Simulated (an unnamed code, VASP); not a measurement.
# Two plane-wave programs on TaAs

INCAR

```
SYSTEM = TaAs
ALGO = Normal
EDIFF = 1E-7
ENCUT = 520
GGA = PS
ISIF = 2
ISMEAR = 0
LASPH = .TRUE.
LCHARG = .FALSE.
LREAL = .FALSE.
LWAVE = .FALSE.
NBANDS = 24
NELM = 100
PREC = Accurate
SIGMA = 0.05
```

The input KPOINTS:

```
k-points
0
G
  11 11 11
  0 0 0
```

The input POSCAR:

```
TaAs
1.0
   -1.7218133622      1.7218133622      5.8679415361
    1.7218133622     -1.7218133622      5.8679415361
    1.7218133622      1.7218133622     -5.8679415361
Ta As
2 2
Direct
    0.4999673000      0.4999673000      0.0000000000
    0.2499673000      0.7499673000      0.5000000000
    0.0826321200      0.0826321200      0.0000000000
    0.8326321200      0.3326321200      0.5000000000
```

The input input.yaml:

```yaml
crystal:
  lattice:
    - [-1.7218133622, 1.7218133622, 5.8679415361]
    - [1.7218133622, -1.7218133622, 5.8679415361]
    - [1.7218133622, 1.7218133622, -5.8679415361]
  atoms:
    - { symbol: Ta, position: [0.4999673, 0.4999673, 0.0] }
    - { symbol: Ta, position: [0.2499673, 0.7499673, 0.5] }
    - { symbol: As, position: [0.08263212, 0.08263212, 0.0] }
    - { symbol: As, position: [0.83263212, 0.33263212, 0.5] }
hamiltonian:
  xc: pbesol
  pseudopotentials: { kind: paw }
kpoints:
  mp_grid: { grid: [11, 11, 11] }
scf:
  occupations: { method: gaussian, width: 0.05 }
output:
  forces: true
  stress: true
  eigenvalues: true
```

Alike in both runs: task single point; functional PBEsol; k mesh 11 × 11 × 11; occupations gaussian, width 0.05 eV; no spin polarisation.

```csv
,VASP,unnamed code
version,VASP 6.6.1,unnamed code
potentials or method,"VASP PAW PBE potentials, release 64 (Ta_pv, As)",unnamed-code PAW
plane-wave cutoff (eV),520,420
valence electrons in the cell,32,56
```

|  | VASP | unnamed code | unnamed code less VASP |
| --- | --- | --- | --- |
| gap on the k mesh at the Fermi level (eV) | none | none | - |
| pressure (GPa) | -3.2 | -3.8 | -0.60 |
| traceless stress, the component that is largest in VASP (GPa) | -0.49 | -0.40 | +0.090 |
| rms of the force components (eV/Å) | 0.014 | 0.013 | -0.0014 |

VASP's potentials were made for PBE, not for PBEsol. Atom by atom the forces differ by 0.001 eV/Å (rms over components). A gap of «none» marks a metal or a gap that the smearing closes. VASP's potentials hold 32 valence electrons a cell and the unnamed code's 56, so a difference there can come from the potentials and not from the codes.

Neither program's run includes spin-orbit coupling.

Run times:

|  | VASP | unnamed code |
| --- | --- | --- |
| wall time | not given | 5.1 s |
| run on | 1 core | 2 threads |
| processor | Intel Xeon Platinum 8259CL (Skylake/Cascade Lake) | Intel Xeon 6975P-C (Granite Rapids) |
| launch command | `mpirun -np 1 vasp_std > vasp.out` | `dft run input.yaml --threads 2 --pin off --max-ram 5632MiB --backend cpu --events-out ev --progress --plain --runs-dir out` |

Each time is that of a single run on a host shared with other jobs, which can slow it. A run may also have computed things that aren't shown. The unnamed code was a development build. These times show the scale of the cost.
